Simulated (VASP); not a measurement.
Wanted: the native input for a VASP 6.6.1 run.

```
Task                   : single point
Functional             : PBE
Potentials or basis    : VASP PAW PBE potentials, release 64 (Si)
Cutoff                 : 500 eV
k mesh                 : 12 × 12 × 12
Occupations            : gaussian, width 0.02 eV
Spin                   : no spin polarisation
Dipole correction      : no
Further INCAR settings : ALGO = Normal; EDIFF = 1e-06; NBANDS = 11
```

The structure of Si lies in POSCAR:

```
Si
1.0
    0.0000000000      2.7351117776      2.7351117776
    2.7351117776      0.0000000000      2.7351117776
    2.7351117776      2.7351117776      0.0000000000
Si
2
Direct
    0.7500000000      0.7500000000      0.7500000000
    0.5000000000      0.5000000000      0.5000000000
```

The input as run:

INCAR

```
ALGO = Normal
EDIFF = 1E-6
ENCUT = 500
GGA = PE
GGA_COMPAT = F
ISIF = 2
ISMEAR = 0
LASPH = T
LCHARG = F
LREAL = F
LWAVE = F
NBANDS = 11
NELM = 120
PREC = Accurate
SIGMA = 0.02
```

KPOINTS

```
k-points
0
Gamma
  12 12 12
```

Potentials or basis: VASP PAW PBE potentials, release 64 (Si).

Launch:

```console
$ cat potpaw_PBE.64/Si/POTCAR > POTCAR
$ mpirun -np 1 vasp_std > vasp.out
```

It gave:

* Pressure: -0.1 GPa
* Band gap on the k mesh: 0.61 eV (least direct gap 2.56 eV)

It took 20 s on 1 thread of Intel Xeon 8481C (shared host), peak memory 0.16 GiB.
